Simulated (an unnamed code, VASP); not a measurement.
## One calculation of Re2C, two programs

```xyz
6
Lattice="2.8587 0.0000 0.0000 -1.4294 2.4757 0.0000 0.0000 0.0000 9.8935" Properties=species:S:1:pos:R:3 pbc="T T T"
Re    0.0000    1.6505    6.0198
Re    1.4294    0.8252    1.0731
Re    1.4294    0.8252    3.8737
Re    0.0000    1.6505    8.8204
C     0.0000    1.6505    2.4734
C     1.4294    0.8252    7.4201
```

Alike in both runs: task relaxation of cell and atoms; functional LDA; k mesh 15 × 15 × 4; occupations gaussian, width 0.1 eV; no spin polarisation.

|  | VASP | unnamed code |
| --- | --- | --- |
| version | VASP 6.6.1 | unnamed code |
| potentials or method | VASP PAW LDA potentials, release 64 (Re, C) | scalar-relativistic, plane waves, PAW |
| plane-wave cutoff (eV) | 600 | 420 |
| valence electrons in the cell | 36 | 68 |

VASP gave:

| Property | Result |
| --- | --- |
| gap on the k mesh at the Fermi level, each at its own relaxed structure (eV) | none |
| relaxed volume (Å³/atom) | 11.31 |
| relaxed length of the cell vector where the two differ most in proportion (Å) | 2.828 |

Estimate the unnamed code's values.

gap on the k mesh at the Fermi level, each at its own relaxed structure (eV): none; relaxed volume (Å³/atom): 11.23; relaxed length of the cell vector where the two differ most in proportion (Å): 2.821.

LDA's correlation is that of Perdew and Zunger in VASP and of Perdew and Wang (1992) in the unnamed code. A gap of «none» marks a metal or a gap that the smearing closes. VASP's potentials hold 36 valence electrons a cell and the unnamed code's 68, so a difference there can come from the potentials and not from the codes.

Neither program's run includes spin-orbit coupling.

Run times:

|  | VASP | unnamed code |
| --- | --- | --- |
| wall time | not given | 41 s |
| run on | 1 core | 2 threads |
| processor | Intel Xeon 6975P-C (Granite Rapids) | Arm Neoverse V2 |
| launch command | `mpirun -np 1 vasp_std > vasp.out` | `dft run input.yaml --threads 2 --pin off --max-ram 5120MiB --backend cpu --events-out ev --progress --plain --runs-dir out` |

Each run was timed once on a shared host, so it is rough. The unnamed code's time covers its whole relaxation, of 8 steps. The unnamed code was a development build. These times show the scale of the cost.
